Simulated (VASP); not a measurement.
# Mg3SnO4 (P3m1) in VASP: single point with PBE

Aim: the single point of Mg3SnO4 with PBE.

Everything below comes from runs of VASP 6.6.1. Logs are shortened: lines on timing, memory, paths and dates and some standing lists are left out, and cuts for length are marked.

**1. The cell of the first run**

The structure is trigonal, space group P3m1 (No. 156). The conventional cell has a = 3.477 Å, b = 3.477 Å, c = 11.301 Å, α = 90.00°, β = 90.00°, γ = 120.00°. Within 2.7 Å of Mg (site symmetry 3m) lie 5 O at 2.01 to 2.15 Å. Mg (site symmetry 3m) has 4 O at 2.01 to 2.09 Å within 2.7 Å. Mg (site symmetry 3m) has 5 O at 2.01 to 2.19 Å within 2.7 Å. Within 3.1 Å of Sn (site symmetry 3m) lie 4 O at 2.19 to 3.00 Å. O (site symmetry 3m) has 1 Mg at 2.11 Å and 3 Sn at 2.19 Å within 2.8 Å. Within 2.7 Å of O (site symmetry 3m) lie 5 Mg at 2.01 to 2.15 Å. O (site symmetry 3m) has 4 Mg at 2.01 to 2.13 Å within 2.7 Å. Within 2.7 Å of O (site symmetry 3m) lie 4 Mg at 2.01 to 2.19 Å.

**2. Single point, PBE**

Input file INCAR:

```
SYSTEM = Mg3SnO4
PREC = Accurate
ENCUT = 600
EDIFF = 1E-6
ISMEAR = 0
SIGMA = 0.1
LREAL = .False.
LASPH = .True.
NELM = 120
ALGO = Normal
ISIF = 2
LWAVE = .False.
LCHARG = .True.
GGA = PE
LELF = .True.
LVHAR = .True.
NBANDS = 32
GGA_COMPAT = .False.
```

Input file KPOINTS:

```
Automatic mesh
0
Gamma
  6 6 2
  0 0 0
```

Input file POSCAR:

```
Mg3SnO4
1.0
    3.4767679458      0.0000000000      0.0000000000
   -1.7383839729      3.0109693641      0.0000000000
    0.0000000000      0.0000000000     11.3013086447
Mg Sn O
3 1 4
Direct
    0.6666666667      0.3333333333      0.3194439215
    0.6666666667      0.3333333333      0.6948951354
    0.0000000000      0.0000000000      0.5081478997
    0.0000000000      0.0000000000      0.0543508515
    0.6666666667      0.3333333333      0.1327604294
    0.6666666667      0.3333333333      0.5099991317
    0.0000000000      0.0000000000      0.3198311901
    0.0000000000      0.0000000000      0.7023724406
```

Potentials or basis: VASP PAW PBE potentials, release 64 (Mg, Sn_d, O).

Started as:

```
> cat potpaw_PBE.64/Mg/POTCAR potpaw_PBE.64/Sn_d/POTCAR potpaw_PBE.64/O/POTCAR > POTCAR
> mpirun -np 1 vasp_std > vasp.out
```

OUTCAR:

```text
SYSTEM = Mg3SnO4
   PREC = Accurate
   ENCUT = 600
   EDIFF = 1E-6
   ISMEAR = 0
   LREAL = .False.
   LASPH = .True.
   NELM = 120
   ISIF = 2
   GGA = PE

 ion  position               nearest neighbor table
   1  0.667  0.333  0.319-   7 2.01   7 2.01   7 2.01   5 2.11   6 2.15   3 2.93   3 2.93   3 2.93
                             4 3.61   4 3.61   4 3.61
   2  0.667  0.333  0.695-   8 2.01   8 2.01   8 2.01   6 2.09   3 2.91   3 2.91   3 2.91
   3  0.000  0.000  0.508-   6 2.01   6 2.01   6 2.01   7 2.13   8 2.19   2 2.91   2 2.91   2 2.91
                             1 2.93   1 2.93   1 2.93
   4  0.000  0.000  0.054-   5 2.19   5 2.19   5 2.19   1 3.61   1 3.61   1 3.61
   5  0.667  0.333  0.133-   1 2.11   4 2.19   4 2.19   4 2.19
   6  0.667  0.333  0.510-   3 2.01   3 2.01   3 2.01   2 2.09   1 2.15
   7  0.000  0.000  0.320-   1 2.01   1 2.01   1 2.01   3 2.13
   8  0.000  0.000  0.702-   2 2.01   2 2.01   2 2.01   3 2.19

  LATTYP: Found a hexagonal cell.
 ALAT       =     3.4767679458
 C/A-ratio  =     3.2505214098

  Lattice vectors:

 A1 = (   3.4767679458,   0.0000000000,   0.0000000000)
 A2 = (  -1.7383839729,   3.0109693641,   0.0000000000)
 A3 = (   0.0000000000,   0.0000000000,  11.3013086447)

Analysis of symmetry for initial positions (statically):
=====================================================================
 Subroutine PRICEL returns:
 Original cell was already a primitive cell.

 Routine SETGRP: Setting up the symmetry group for a
 hexagonal supercell.

 Subroutine GETGRP returns: Found  6 space group operations
 (whereof  6 operations were pure point group operations)
 out of a pool of 24 trial point group operations.

The static configuration has the point symmetry C_3v.

Analysis of symmetry for dynamics (positions and initial velocities):
=====================================================================
 Subroutine PRICEL returns:
 Original cell was already a primitive cell.

 Routine SETGRP: Setting up the symmetry group for a
 hexagonal supercell.

 Subroutine GETGRP returns: Found  6 space group operations
 (whereof  6 operations were pure point group operations)
 out of a pool of 24 trial point group operations.

The dynamic configuration has the point symmetry C_3v.

 Subroutine INISYM returns: Found  6 space group operations
 (whereof  6 operations are pure point group operations),
 and found     1 'primitive' translations

[... 101 lines left out ...]
   ISIF   =      2    stress and relaxation
   ISYM   =      2    0-nonsym 1-usesym 2-fastsym
   POTIM  = 0.5000    time-step for ionic-motion
   TEBEG  =    0.0;   TEEND  =   0.0 temperature during run
   PSTRESS=    0.0 pullay stress
   NELECT =      44.0000    total number of electrons
   NUPDOWN=      -1.0000    fix difference up-down
   EMIN   =  10.00;   EMAX   =-10.00  energy-range for DOS
   EFERMI =   0.00;   METHOD = LEGACY
   ISMEAR =     0;   SIGMA  =   0.10  broadening in eV -4-tet -1-fermi 0-gaus
   EFERMI_NEDOS =   21; number of points for ismear=-14 and -15
   IALGO  =     38    algorithm
   IMIX   =      4    mixing-type and parameters
     AMIX     =   0.40;   BMIX     =  1.00
     AMIX_MAG =   1.60;   BMIX_MAG =  1.00
  volume/ion in A,a.u.               =      14.79        99.80
  Fermi-wavevector in a.u.,A,eV,Ry     =   1.177304  2.224783 18.858299  1.386046
  Thomas-Fermi vector in A             =   2.313653
   LORBIT       =      0    0 simple, 1 ext, 2 COOP (PROOUT), +10 PAW based schemes
   GGA     = PE    functional components
   LHFCALC =     F    Hartree Fock is set to
   AEXX    =    0.0000 exact exchange contribution
   IVDW    =     0    specifies the selected vdW correction
   LEPSILON=     F    determine dielectric tensor
   LRPA    =     F    only Hartree local field effects (RPA)
 non-spin polarized calculation
 Gauss-broadening in eV      SIGMA  =   0.10
  energy-cutoff  :      600.00
  volume of cell :      118.31
 maximum number of plane-waves:      3972
 NGX is ok and might be reduce to    28

 number of electron      44.0000012 magnetization

 Free energy of the ion-electron system (eV)
  ---------------------------------------------------
  ext. energy  EPLUGINS =         0.00000000
  ---------------------------------------------------
  free energy    TOTEN  =       -45.67740391 eV

  energy without entropy =      -45.67740391  energy(sigma->0) =      -45.67740391

 E-fermi :   2.8023     XC(G=0):  -9.2709

 val. band max:        2.3097058671   @ k =   0.3333   0.3333   0.5000
 cond. band min:       3.7861144284   @ k =   0.0000   0.0000   0.5000
 fundamental gap:      1.4764085613
 Fermi energy:         2.8022700320

 k-point     1 :       0.0000    0.0000    0.0000
  band No.  band energies     occupation
      1     -18.7604      2.00000
      2     -18.7467      2.00000
      3     -18.7467      2.00000
      4     -18.6101      2.00000
      5     -18.6101      2.00000
      6     -16.2958      2.00000
[... 479 lines left out ...]
     31      12.5433      0.00000
     32      12.9263      0.00000

------------------------ aborting loop because EDIFF is reached ----------------------------------------

  FORCE on cell =-STRESS in cart. coord.  units (eV):
  Direction    XX          YY          ZZ          XY          YZ          ZX
  --------------------------------------------------------------------------------------
  -------------------------------------------------------------------------------------
  Total       -0.2101719     -0.2101719     -0.2926220     -0.0000000      0.0000000      0.0000000
  in kB       -2.8462588     -2.8462588     -3.9628421     -0.0000000      0.0000000      0.0000000
  external PRESSURE =      -3.2184532 kB  Pullay stress =       0.0000000 kB

 VOLUME and BASIS-vectors are now :
 -----------------------------------------------------------------------------
  energy-cutoff  :      600.00
  volume of cell :      118.31
      direct lattice vectors                 reciprocal lattice vectors
     3.476767946  0.000000000  0.000000000     0.287623452  0.166059478  0.000000000
    -1.738383973  3.010969364  0.000000000     0.000000000  0.332118955  0.000000000
     0.000000000  0.000000000 11.301308645     0.000000000  0.000000000  0.088485328

 POSITION                                       TOTAL-FORCE (eV/Angst)
 -----------------------------------------------------------------------------------
      1.73838      1.00366      3.61013        -0.000000     -0.000000     -0.001881
      1.73838      1.00366      7.85322        -0.000000      0.000000     -0.030733
      0.00000      0.00000      5.74274        -0.000000      0.000000     -0.001042
      0.00000      0.00000      0.61424        -0.000000      0.000000     -0.043669
      1.73838      1.00366      1.50037         0.000000      0.000000      0.068679
      1.73838      1.00366      5.76366         0.000000      0.000000     -0.000805
      0.00000      0.00000      3.61451        -0.000000      0.000000      0.006638
      0.00000      0.00000      7.93773        -0.000000      0.000000      0.002813
 -----------------------------------------------------------------------------------
    total drift:                               -0.000002      0.000001     -0.001629

  FREE ENERGIE OF THE ION-ELECTRON SYSTEM (eV)
  ---------------------------------------------------
  free  energy   TOTEN  =       -45.6774039081 eV

  energy  without entropy=      -45.6774039081  energy(sigma->0) =      -45.67740391
```

OSZICAR:

```text
N       E                     dE             d eps       ncg     rms          rms(c)
DAV:   1     0.445109226060E+03    0.44511E+03   -0.20878E+04   936   0.169E+03
DAV:   2     0.160297320728E+02   -0.42908E+03   -0.39733E+03   944   0.461E+02
DAV:   3    -0.518637825174E+02   -0.67894E+02   -0.66348E+02  1096   0.157E+02
DAV:   4    -0.548315574075E+02   -0.29678E+01   -0.29568E+01  1056   0.369E+01
DAV:   5    -0.549017253959E+02   -0.70168E-01   -0.70161E-01  1080   0.594E+00    0.165E+01
DAV:   6    -0.461073029214E+02    0.87944E+01   -0.35075E+01  1272   0.426E+01    0.625E+00
DAV:   7    -0.459079327711E+02    0.19937E+00   -0.22911E+00  1120   0.848E+00    0.345E+00
DAV:   8    -0.457288724760E+02    0.17906E+00   -0.39819E-01  1224   0.484E+00    0.120E+00
DAV:   9    -0.456790907013E+02    0.49782E-01   -0.16223E-01  1248   0.292E+00    0.393E-01
DAV:  10    -0.456794006146E+02   -0.30991E-03   -0.44491E-02  1224   0.128E+00    0.294E-01
DAV:  11    -0.456776591820E+02    0.17414E-02   -0.53868E-03  1248   0.566E-01    0.111E-01
DAV:  12    -0.456774483805E+02    0.21080E-03   -0.21420E-03  1120   0.289E-01    0.827E-02
DAV:  13    -0.456774320889E+02    0.16292E-04   -0.38736E-04  1104   0.127E-01    0.418E-02
DAV:  14    -0.456774035781E+02    0.28511E-04   -0.22617E-04  1168   0.120E-01    0.229E-02
DAV:  15    -0.456774033722E+02    0.20592E-06   -0.60335E-05  1080   0.461E-02    0.126E-02
DAV:  16    -0.456774039081E+02   -0.53591E-06   -0.95442E-06  1128   0.240E-02
   1 F= -.45677404E+02 E0= -.45677404E+02  d E =-.455299E-13
```

stdout:

```text
POSCAR found type information on POSCAR MgSnO
 POSCAR found :  3 types and       8 ions
 scaLAPACK will be used
 LDA part: xc-table for (Slater+PW92), standard interpolation
 POSCAR, INCAR and KPOINTS ok, starting setup
 FFT: planning ... GRIDC
 FFT: planning ... GRID_SOFT
 FFT: planning ... GRID
 WAVECAR not read
 entering main loop
```

It took 2 min on 1 thread of Intel Xeon (Emerald Rapids), shared host; peak memory 0.28 GiB.

What came out:

```yaml
Free_energy: -45.6774 eV
Pressure: -0.3 GPa
Largest_force: 0.069 eV/Å
Band_gap_on_the_k_mesh: 1.48 eV (least direct gap 1.58 eV)
```

Forces on the atoms (eV/Å):
```
Mg   0.000  0.000 -0.002
Mg   0.000  0.000 -0.031
Mg   0.000  0.000 -0.001
Sn   0.000  0.000 -0.044
O    0.000  0.000  0.069
O    0.000  0.000 -0.001
O    0.000  0.000  0.007
O    0.000  0.000  0.003
```

Levels at points of the mesh, in eV from the valence-band top:
| k point | band 18 | band 19 | band 20 | band 21 | band 22 | band 23 | band 24 | band 25 | band 26 | band 27 |
| --- | --- | --- | --- | --- | --- | --- | --- | --- | --- | --- |
| (0.00, 0.00, 0.00) | -0.93 | -0.93 | -0.77 | -0.77 | -0.55 | 1.82 | 3.72 | 5.79 | 7.20 | 7.20 |
| (0.50, 0.00, 0.00) | -1.16 | -1.12 | -0.71 | -0.70 | -0.33 | 1.58 | 4.83 | 6.71 | 6.90 | 7.06 |
| (0.00, 0.00, 0.50) | -0.93 | -0.93 | -0.77 | -0.77 | -0.10 | 1.48 | 4.15 | 5.31 | 7.20 | 7.20 |
| (0.50, 0.00, 0.50) | -1.16 | -0.95 | -0.71 | -0.71 | -0.43 | 1.57 | 4.86 | 6.66 | 6.90 | 7.02 |

Caveat: spin-orbit coupling is left out, which moves the levels of the heavy elements.
